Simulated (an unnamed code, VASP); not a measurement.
**Mg5CdO6: VASP beside the unnamed code**

INCAR

```
  PREC = Accurate
  ENCUT = 600
  EDIFF = 1E-7
  ISMEAR = 0
  SIGMA = 0.1
  LREAL = False
  LASPH = True
  NELM = 60
  ALGO = Normal
  ISIF = 3
  LWAVE = False
  LCHARG = False
  GGA = PE
  IBRION = 2
  NSW = 80
  EDIFFG = -0.025
```

KPOINTS

```
regular mesh
0
Gamma
  4 4 1
```

Contents of POSCAR:

```
Mg5CdO6
1.0
    3.1379604400     -0.0143343041     -0.0078733537
   -0.0143343041      3.1335161073     -0.0044082073
   -0.0333605996     -0.0186782462     12.9605717639
Mg Cd O
5 1 6
Direct
   -0.0678888008     -0.0319459306      0.0029287049
    0.5207088349      0.4720222264      0.1551037481
   -0.0040476741      0.0111912735      0.3264915338
   -0.0131114432      0.1064263586      0.6909868711
    0.4972804551      0.5216676139      0.8362152885
    0.4832171663      0.5182659932      0.5189705621
    0.0083750804     -0.0210368045      0.1638975378
    0.5817546464      0.4917291071      0.3012769215
    0.0121572233      0.0150898799      0.5096296730
    0.4754580641      0.3748434083      0.6637562276
   -0.0083187558      0.0526359938      0.8464882188
    0.5144152035      0.4891108803     -0.0157452872
```

Input for the unnamed code:

```yaml
crystal:
  lattice:
    - [3.13796044, -0.0143343041, -0.0078733537]
    - [-0.0143343041, 3.1335161073, -0.0044082073]
    - [-0.0333605996, -0.0186782462, 12.9605717639]
  atoms:
    - { symbol: Mg, position: [-0.0678888008, -0.0319459306, 0.0029287049] }
    - { symbol: Mg, position: [0.5207088349, 0.4720222264, 0.1551037481] }
    - { symbol: Mg, position: [-0.0040476741, 0.0111912735, 0.3264915338] }
    - { symbol: Mg, position: [-0.0131114432, 0.1064263586, 0.6909868711] }
    - { symbol: Mg, position: [0.4972804551, 0.5216676139, 0.8362152885] }
    - { symbol: Cd, position: [0.4832171663, 0.5182659932, 0.5189705621] }
    - { symbol: O, position: [0.0083750804, -0.0210368045, 0.1638975378] }
    - { symbol: O, position: [0.5817546464, 0.4917291071, 0.3012769215] }
    - { symbol: O, position: [0.0121572233, 0.0150898799, 0.509629673] }
    - { symbol: O, position: [0.4754580641, 0.3748434083, 0.6637562276] }
    - { symbol: O, position: [-0.0083187558, 0.0526359938, 0.8464882188] }
    - { symbol: O, position: [0.5144152035, 0.4891108803, -0.0157452872] }
basis:
  ecutwfc: 420
kpoints:
  mp_grid: { grid: [4, 4, 1] }
hamiltonian:
  xc: pbe
scf:
  occupations: { method: gaussian, width: 0.1 }
  lower_state_search: "off"
output:
  forces: true
  stress: true
  eigenvalues: true
relax:
  adjacent_minimum: "off"
  f_tol: 0.025
  max_steps: 60
  cell: { stress_tol: 0.25 }
```

Change from the starting cell: cell x1, atoms moved at random (sigma 0.15 Å) and cell strained at random (1.5 %), then relaxed without symmetry.

Alike in both runs: task relaxation of cell and atoms; functional PBE; k mesh 4 × 4 × 1; occupations gaussian, width 0.1 eV; no spin polarisation.

```csv
,VASP,unnamed code
version,VASP 6.6.1,unnamed code
potentials or method,"VASP PAW PBE potentials, release 64 (Mg, Cd, O)","scalar-relativistic, plane waves, PAW"
plane-wave cutoff (eV),600,420
valence electrons in the cell,58,106
```

|  | VASP | unnamed code | unnamed code less VASP |
| --- | --- | --- | --- |
| gap on the k mesh at the Fermi level, each at its own relaxed structure (eV) | 1.41 | 1.43 | +0.020 |
| relaxed volume (Å³/atom) | 10.47 | 10.49 | +0.022 |
| relaxed length of the cell vector where the two differ most in proportion (Å) | 3.098 | 3.100 | +0.0024 |

VASP's potentials hold 58 valence electrons a cell and the unnamed code's 106, so a difference there can come from the potentials and not from the codes.

The k mesh is coarse, so the values compare programs but aren't converged.

Cost of the runs:

- unnamed code: 19 s of wall time on 4 threads of an Intel Xeon Platinum 8259CL (Skylake/Cascade Lake), started by `dft run input.yaml --threads 4 --pin off --max-ram 8192MiB --backend cpu --events-out ev --progress --plain --runs-dir out`.

Each run was timed once on a shared host, so it is rough. The unnamed code's time covers its whole relaxation, of 8 steps. The unnamed code was a development build. These times show the scale of the cost.
